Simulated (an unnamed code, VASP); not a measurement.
YFe: VASP beside the unnamed code

File INCAR:

```
PREC = Accurate
ENCUT = 520
EDIFF = 1E-6
ISMEAR = -1
SIGMA = 0.1
LREAL = F
LASPH = T
NELM = 200
ALGO = Normal
ISIF = 2
LWAVE = F
LCHARG = F
ISPIN = 2
MAGMOM = -1 3
LORBIT = 11
LMAXMIX = 4
GGA = PE
NBANDS = 20
GGA_COMPAT = F
```

The input KPOINTS:

```
Automatic mesh
0
Gamma
  1 1 1
```

File POSCAR:

```
YFe
1.0
    8.0000000000      0.0000000000      0.0000000000
    0.0000000000      8.6000000000      0.0000000000
    0.0000000000      0.0000000000      9.1000000000
Y Fe
1 1
Direct
    0.3000000000      0.4000000000      0.3000000000
    0.3100000000      0.4000000000      0.5600000000
```

Input for the unnamed code:

```yaml
crystal:
  lattice:
    - [8, 0, 0]
    - [0, 8.6, 0]
    - [0, 0, 9.1]
  atoms:
    - { symbol: "Y", position: [0.3, 0.4, 0.3], spin: -1.0 }
    - { symbol: Fe, position: [0.31, 0.4, 0.56], spin: 3 }
hamiltonian:
  xc: pbe
  pseudopotentials: { kind: paw, source: dft }
magnetization:
  spin_polarized: true
kpoints:
  mp_grid: { grid: [1, 1, 1], shift: [0, 0, 0] }
scf:
  occupations: { method: fermi_dirac }
```

Alike in both runs: task single point; functional PBE; k mesh 1 × 1 × 1; collinear spin.

|  | VASP | unnamed code |
| --- | --- | --- |
| version | VASP 6.6.1 | unnamed-code development build |
| potentials or method | VASP PAW PBE potentials, release 64 (Y_sv, Fe), cutoff 520 eV | scalar-relativistic |
| occupations | fermi-dirac, width 0.1 eV | fermi-dirac |

VASP gave:

- net moment per atom (μB): 0.81
- size of the moment on the site where the two differ most (μB): 0.76

Question: Estimate the unnamed code's values.

Answer: net moment per atom (μB): 0.83; size of the moment on the site where the two differ most (μB): 0.36.

Site moments also hang on the region over which each program counts them.
